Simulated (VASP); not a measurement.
# Al3Ni5 (Amm2) in VASP: a series of runs

Al3Ni5 is run at these levels: PBEsol; tasks: single point.

Everything below comes from runs of VASP 6.6.1. Logs are shortened: lines on timing, memory, paths and dates and some standing lists are left out, and cuts for length are marked.

### Step 1. The cell of the first run

Symmetry: Amm2, No. 38, orthorhombic system. Conventional cell: a = 3.720 Å, b = 6.587 Å, c = 7.384 Å, α = 90.00°, β = 90.00°, γ = 90.00°. Al (site symmetry mm2) has 8 Ni at 2.38 to 2.52 Å and 4 Al at 2.66 to 2.90 Å within 3.1 Å. Al (site symmetry mm2) has 10 Ni at 2.37 to 2.57 Å and 2 Al at 2.90 Å within 3.1 Å. Al (site symmetry mm2) has 10 Ni at 2.38 to 2.63 Å and 2 Al at 2.66 Å within 3.1 Å. Ni (site symmetry mm2) has 4 Al at 2.38 to 2.57 Å and 8 Ni at 2.48 to 2.61 Å within 3.1 Å. Within 3.1 Å of Ni (site symmetry m) lie 6 Al at 2.37 to 2.63 Å and 7 Ni at 2.48 to 2.90 Å. Within 3.1 Å of Ni (site symmetry m) lie 6 Al at 2.38 to 2.57 Å and 7 Ni at 2.61 to 2.95 Å.

### Step 2. Single point, PBEsol (atoms displaced along a vibrational mode)

INCAR

```
SYSTEM = Al3Ni5
ALGO = Fast
EDIFF = 1E-6
ENCUT = 520
GGA = PS
ISIF = 2
ISMEAR = 0
LASPH = .True.
LCHARG = .False.
LREAL = .False.
LWAVE = .False.
NBANDS = 40
NELM = 60
PREC = Accurate
SIGMA = 0.15
```

KPOINTS

```
k-points
0
Gamma
  8 8 10
  0 0 0
```

POSCAR

```
Al3Ni5
1.0
    3.2933322733     -3.6919375996      0.0000000000
    3.2933322733      3.6919375996      0.0000000000
    0.0000000000      0.0000000000      3.7203545688
Al Ni
3 5
Direct
    0.4791904069      0.5208095931      0.0000000000
    0.7808152755      0.2191847245      0.5000000000
    0.2214375179      0.7785624821      0.5000000000
    0.0208613120     -0.0208613120      0.0000000000
   -0.0328791386      0.4724443092      0.0000000000
    0.5275556908      0.0328791386      0.0000000000
    0.2727336841      0.2797409299      0.5000000000
    0.7202590701      0.7272663159      0.5000000000
```

Potentials or basis: VASP PAW PBE potentials, release 64 (Al, Ni).

The run is started by

```console
$ cat potpaw_PBE.64/Al/POTCAR potpaw_PBE.64/Ni/POTCAR > POTCAR
$ mpirun -np 1 vasp_std > vasp.out
```

OUTCAR:

```text
SYSTEM = Al3Ni5
   EDIFF = 1E-6
   ENCUT = 520
   GGA = PS
   ISIF = 2
   ISMEAR = 0
   LASPH = .True.
   LREAL = .False.
   NELM = 60
   PREC = Accurate

 ion  position               nearest neighbor table
   1  0.479  0.521  0.000-   7 2.38   8 2.38   7 2.38   8 2.38   5 2.45   6 2.45   6 2.52   5 2.52
                             3 2.66   3 2.66   2 2.90   2 2.90
   2  0.781  0.219  0.500-   5 2.37   6 2.37   5 2.37   6 2.37   7 2.42   8 2.42   8 2.57   7 2.57
                             4 2.57   4 2.57   1 2.90   1 2.90   3 3.25   3 3.32   3 3.32
   3  0.221  0.779  0.500-   4 2.38   4 2.38   7 2.46   8 2.46   7 2.51   8 2.51   5 2.63   5 2.63
                             6 2.63   6 2.63   1 2.66   1 2.66   2 3.25   2 3.32   2 3.32
   4  0.021  0.979  0.000-   3 2.38   3 2.38   6 2.48   5 2.48   6 2.49   5 2.49   2 2.57   2 2.57
                             8 2.61   7 2.61   8 2.61   7 2.61
   5  0.967  0.472  0.000-   2 2.37   2 2.37   1 2.45   4 2.48   4 2.49   1 2.52   8 2.63   8 2.63
                             3 2.63   3 2.63   7 2.64   7 2.64   6 2.90
   6  0.528  0.033  0.000-   2 2.37   2 2.37   1 2.45   4 2.48   4 2.49   1 2.52   7 2.63   7 2.63
                             3 2.63   3 2.63   8 2.64   8 2.64   5 2.90
   7  0.273  0.280  0.500-   1 2.38   1 2.38   2 2.42   3 2.46   3 2.51   2 2.57   4 2.61   4 2.61
                             6 2.63   6 2.63   5 2.64   5 2.64   8 2.95
   8  0.720  0.727  0.500-   1 2.38   1 2.38   2 2.42   3 2.46   3 2.51   2 2.57   4 2.61   4 2.61
                             5 2.63   5 2.63   6 2.64   6 2.64   7 2.95

  LATTYP: Found a base centered orthorhombic cell.
 ALAT       =     6.5866645466
 B/A-ratio  =     1.1210340449
 C/A-ratio  =     0.5648313410

  Lattice vectors:

 A1 = (   3.2933322733,  -3.6919375996,   0.0000000000)
 A2 = (   3.2933322733,   3.6919375996,   0.0000000000)
 A3 = (   0.0000000000,   0.0000000000,   3.7203545688)

Analysis of symmetry for initial positions (statically):
=====================================================================
 Subroutine PRICEL returns:
 Original cell was already a primitive cell.

 Routine SETGRP: Setting up the symmetry group for a
 base centered orthorhombic supercell.

 Subroutine GETGRP returns: Found  4 space group operations
 (whereof  4 operations were pure point group operations)
 out of a pool of  8 trial point group operations.

The static configuration has the point symmetry C_2v.

Analysis of symmetry for dynamics (positions and initial velocities):
=====================================================================
 Subroutine PRICEL returns:
 Original cell was already a primitive cell.

 Routine SETGRP: Setting up the symmetry group for a
 base centered orthorhombic supercell.

 Subroutine GETGRP returns: Found  4 space group operations
 (whereof  4 operations were pure point group operations)
 out of a pool of  8 trial point group operations.

The dynamic configuration has the point symmetry C_2v.

 Subroutine INISYM returns: Found  4 space group operations
 (whereof  4 operations are pure point group operations),
 and found     1 'primitive' translations

----------------------------------------------------------------------------------------

                                     Primitive cell

  volume of cell :      90.4699

  direct lattice vectors                    reciprocal lattice vectors
     3.293332273 -3.691937600  0.000000000     0.151821911 -0.135430241  0.000000000
     3.293332273  3.691937600  0.000000000     0.151821911  0.135430241  0.000000000
     0.000000000  0.000000000  3.720354569     0.000000000  0.000000000  0.268791585

  length of vectors
     4.947367047  4.947367047  3.720354569     0.203448379  0.203448379  0.268791585

  position of ions in fractional coordinates (direct lattice)
     0.479190407  0.520809593  0.000000000
     0.780815275  0.219184725  0.500000000
     0.221437518  0.778562482  0.500000000
     0.020861312  0.979138688  0.000000000
     0.967120861  0.472444309  0.000000000
     0.527555691  0.032879139  0.000000000
     0.272733684  0.279740930  0.500000000
     0.720259070  0.727266316  0.500000000

  ion indices of the primitive-cell ions
   primitive index   ion index
                 1           1
                 2           2
                 3           3
                 4           4
                 5           5
                 6           6
                 7           7
                 8           8

----------------------------------------------------------------------------------------

 KPOINTS: k-points

Automatic generation of k-mesh.
 Grid dimensions read from file:
 generate k-points for:    8    8   10

 Generating k-lattice:

  Cartesian coordinates                     Fractional coordinates (reciprocal lattice)
     0.018977739 -0.016928780  0.000000000     0.125000000  0.000000000  0.000000000
     0.018977739  0.016928780  0.000000000     0.000000000  0.125000000  0.000000000
     0.000000000  0.000000000  0.026879158     0.000000000  0.000000000  0.100000000

  Length of vectors
     0.025431047  0.025431047  0.026879158

  Shift w.r.t. Gamma in fractional coordinates (k-lattice)
     0.000000000  0.000000000  0.000000000

 Subroutine IBZKPT returns following result:
 ===========================================

 Found    126 irreducible k-points:

 Following reciprocal coordinates:
            Coordinates               Weight
  0.000000  0.000000  0.000000      1.000000
  0.125000  0.000000  0.000000      4.000000
  0.250000  0.000000  0.000000      4.000000
  0.375000  0.000000  0.000000      4.000000
  0.500000  0.000000  0.000000      2.000000
  0.125000  0.125000  0.000000      2.000000
[... 16 lines left out ...]
  0.125000  0.000000  0.100000      8.000000
  0.250000  0.000000  0.100000      8.000000
 [... further k-points ...]
   k-points           NKPTS =    126   k-points in BZ     NKDIM =    126   number of bands    NBANDS=     40
   number of dos      NEDOS =    301   number of ions     NIONS =      8
   total plane-waves  NPLWV =  44800
   dimension x,y,z NGX =    40 NGY =   40 NGZ =   28
   dimension x,y,z NGXF=    80 NGYF=   80 NGZF=   56
   ions per type =               3   5
   NGX,Y,Z   is equivalent  to a cutoff of  13.44, 13.44, 12.51 a.u.
   NGXF,Y,Z  is equivalent  to a cutoff of  26.88, 26.88, 25.02 a.u.
 SYSTEM =  Al3Ni5
   PREC   = accura    normal or accurate (medium, high low for compatibility)
   ISTART =      0    job   : 0-new  1-cont  2-samecut
   ICHARG =      2    charge: 1-file 2-atom 10-const
   ISPIN  =      1    spin polarized calculation?
   LNONCOLLINEAR =      F non collinear calculations
   LSORBIT =      F    spin-orbit coupling
   LASPH  =      T    aspherical Exc in radial PAW
   ENCUT  =  520.0 eV  38.22 Ry    6.18 a.u.   9.20  9.20  6.92*2*pi/ulx,y,z
   NELM   =     60;   NELMIN=  2; NELMDL= -5     # of ELM steps
   EDIFF  = 0.1E-05   stopping-criterion for ELM
   LREAL  =      F    real-space projection
[... 7 lines left out ...]
   TEBEG  =    0.0;   TEEND  =   0.0 temperature during run
   PSTRESS=    0.0 pullay stress
   NELECT =      59.0000    total number of electrons
   NUPDOWN=      -1.0000    fix difference up-down
   EMIN   =  10.00;   EMAX   =-10.00  energy-range for DOS
   EFERMI =   0.00;   METHOD = LEGACY
   ISMEAR =     0;   SIGMA  =   0.15  broadening in eV -4-tet -1-fermi 0-gaus
   EFERMI_NEDOS =   21; number of points for ismear=-14 and -15
   IALGO  =     68    algorithm
   IMIX   =      4    mixing-type and parameters
     AMIX     =   0.40;   BMIX     =  1.00
     AMIX_MAG =   1.60;   BMIX_MAG =  1.00
  volume/ion in A,a.u.               =      11.31        76.32
  Fermi-wavevector in a.u.,A,eV,Ry     =   1.419681  2.682808 27.422461  2.015494
  Thomas-Fermi vector in A             =   2.540676
   LORBIT       =      0    0 simple, 1 ext, 2 COOP (PROOUT), +10 PAW based schemes
   GGA     = PS    functional components
   LHFCALC =     F    Hartree Fock is set to
   AEXX    =    0.0000 exact exchange contribution
   IVDW    =     0    specifies the selected vdW correction
   LEPSILON=     F    determine dielectric tensor
   LRPA    =     F    only Hartree local field effects (RPA)
 non-spin polarized calculation
 RMM-DIIS sequential band-by-band and
 Gauss-broadening in eV      SIGMA  =   0.15
  energy-cutoff  :      520.00
  volume of cell :       90.47
 maximum number of plane-waves:      2461
 NGX is ok and might be reduce to    40

 number of electron      58.9999969 magnetization

 Free energy of the ion-electron system (eV)
  ---------------------------------------------------
  ext. energy  EPLUGINS =         0.00000000
  ---------------------------------------------------
  free energy    TOTEN  =       -47.42140175 eV

  energy without entropy =      -47.37679058  energy(sigma->0) =      -47.39909617

 E-fermi :  10.0365     XC(G=0): -12.6241

 val. band max:       10.0326968234   @ k =   0.5000   0.2500   0.4000
 cond. band min:      10.0381729945   @ k =   0.3750   0.3750   0.3000
 fundamental gap:      0.0054761711
 Fermi energy:        10.0365373940

 k-point     1 :       0.0000    0.0000    0.0000
  band No.  band energies     occupation
      1      -0.8185      2.00000
      2       3.8892      2.00000
      3       4.1369      2.00000
      4       4.9931      2.00000
      5       5.6281      2.00000
      6       5.7526      2.00000
[... 32 lines left out ...]
     39      16.9985      0.00000
     40      17.1640      0.00000

 k-point     2 :       0.1250    0.0000    0.0000
  band No.  band energies     occupation
      1      -0.7202      2.00000
      2       3.3647      2.00000
      3       4.3026      2.00000
      4       5.0102      2.00000
      5       5.5702      2.00000
      6       5.9951      2.00000
[... 935 lines left out ...]
     39      17.2384      0.00000
     40      17.5806      0.00000

 k-point    24 :       0.2500    0.0000    0.1000
  band No.  band energies     occupation
      1      -0.3198      2.00000
      2       2.5650      2.00000
      3       4.5318      2.00000
      4       5.1569      2.00000
      5       5.6255      2.00000
      6       6.0492      2.00000
[... 32 lines left out ...]
     39      17.2758      0.00000
     40      17.5358      0.00000

 [... further k-points ...]
[... 5 lines left out ...]
  --------------------------------------------------------------------------------------
  -------------------------------------------------------------------------------------
  Total       -0.4128981      0.0266076      1.8868171      0.0000000      0.0000000      0.0000000
  in kB       -7.3122190      0.4712067     33.4145918      0.0000000      0.0000000      0.0000000
  external PRESSURE =       8.8578598 kB  Pullay stress =       0.0000000 kB

 VOLUME and BASIS-vectors are now :
 -----------------------------------------------------------------------------
  energy-cutoff  :      520.00
  volume of cell :       90.47
      direct lattice vectors                 reciprocal lattice vectors
     3.293332273 -3.691937600  0.000000000     0.151821911 -0.135430241  0.000000000
     3.293332273  3.691937600  0.000000000     0.151821911  0.135430241  0.000000000
     0.000000000  0.000000000  3.720354569     0.000000000  0.000000000  0.268791585

 POSITION                                       TOTAL-FORCE (eV/Angst)
 -----------------------------------------------------------------------------------
      3.29333      0.15366      0.00000        -0.000000     -0.280768      0.000000
      3.29333     -2.07350      1.86018        -0.000000     -0.047039      0.000000
      3.29333      2.05687      1.86018        -0.000000      0.079721      0.000000
      3.29333      3.53790      0.00000        -0.000000      0.558517      0.000000
      4.74097     -1.82631      0.00000         0.769004     -0.055187      0.000000
      1.84570     -1.82631      0.00000        -0.769004     -0.055187      0.000000
      1.81948      0.02587      1.86018         0.003524     -0.100028      0.000000
      4.76718      0.02587      1.86018        -0.003524     -0.100028      0.000000
 -----------------------------------------------------------------------------------
    total drift:                               -0.000000      0.000835      0.000000

  FREE ENERGIE OF THE ION-ELECTRON SYSTEM (eV)
  ---------------------------------------------------
  free  energy   TOTEN  =       -47.4214017507 eV

  energy  without entropy=      -47.3767905818  energy(sigma->0) =      -47.39909617
```

It took 10 min on 1 thread of Intel Xeon 8259CL, shared host; peak memory 0.42 GiB.

Results:

```
Free energy            : -47.4214 eV
Pressure               : 0.9 GPa
Largest force          : 0.771 eV/Å
Band gap on the k mesh : zero (an odd number of electrons rules out a gap without spin polarisation)
```

Forces in eV/Å, atoms in the order of the input:
```
Al   0.000 -0.281  0.000
Al   0.000 -0.047  0.000
Al   0.000  0.080  0.000
Ni   0.000  0.559  0.000
Ni   0.769 -0.055  0.000
Ni  -0.769 -0.055  0.000
Ni   0.004 -0.100  0.000
Ni  -0.004 -0.100  0.000
```

Caveat: the cell differs from its parent crystal (atoms displaced along a vibrational mode); the PAW data sets were made with another functional, which shifts forces and pressure a little. Spin polarisation is off, so any magnetic state and its effect on volume and gap are missing.

(Part 1 of 2 ends here.)
